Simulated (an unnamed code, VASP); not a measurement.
TlGa2BSb4: VASP beside the unnamed code

```
B Ga Sb Tl
1.0
    -6.16939    6.16918    0.06177
    -6.20008    0.02676    6.05783
    -0.02616    6.20047    6.05845
B Ga Sb Tl
2 4 8 2
Direct
  0.99936 0.99968 0.00066
  0.49928 0.49973 0.50070
  0.99894 0.49961 0.00056
  0.99897 0.99956 0.50062
  0.49891 0.49939 0.00074
  0.49888 0.99973 0.50039
  0.88251 0.90014 0.33635
  0.38256 0.83543 0.40088
  0.83663 0.38140 0.38235
  0.90143 0.88147 0.88244
  0.40123 0.38159 0.38256
  0.33672 0.88125 0.88221
  0.88253 0.33541 0.90102
  0.38255 0.39999 0.83638
  0.49862 0.99949 0.00042
  0.99842 0.49969 0.50062
```

Alike in both runs: functional PBE; k mesh 3 × 3 × 3; occupations gaussian, width 0.1 eV; no spin polarisation.

The unnamed code relaxed the structure, and its values are those at the end. VASP's run is a single point on that final structure, the one shown.

```csv
,VASP,unnamed code
version,VASP 6.6.1,unnamed code
potentials or method,"VASP PAW PBE potentials, release 64 (B, Ga_d, Sb, Tl_d)","scalar-relativistic, plane waves, PAW"
plane-wave cutoff (eV),520,420
valence electrons in the cell,124,204
```

```tsv
	VASP	unnamed code	unnamed code less VASP
gap on the k mesh at the Fermi level (eV)	none	none	-
pressure (GPa)	0.1	0.0	-0.04
rms of the force components (eV/Å)	0.020	0.013	-0.0064
```

A gap of «none» marks a metal or a gap that the smearing closes. With one functional, cell and mesh, what is left measures potentials, basis and numerics. VASP's potentials hold 124 valence electrons a cell and the unnamed code's 204, so a difference there can come from the potentials and not from the codes.

Spin-orbit coupling is off throughout.

How long it took:

- unnamed code: 172 s of wall time on 4 threads of an Intel Xeon at 2.5 GHz (Skylake/Cascade Lake), started by `dft run input.yaml --threads 4 --pin off --max-ram 9216MiB --backend cpu --events-out ev --progress --plain --runs-dir out`.

Each run was timed once on a host shared with other jobs, which can slow it. The unnamed code's time covers its whole relaxation, of 4 steps. The unnamed code was a development build. These times show the scale of the cost.
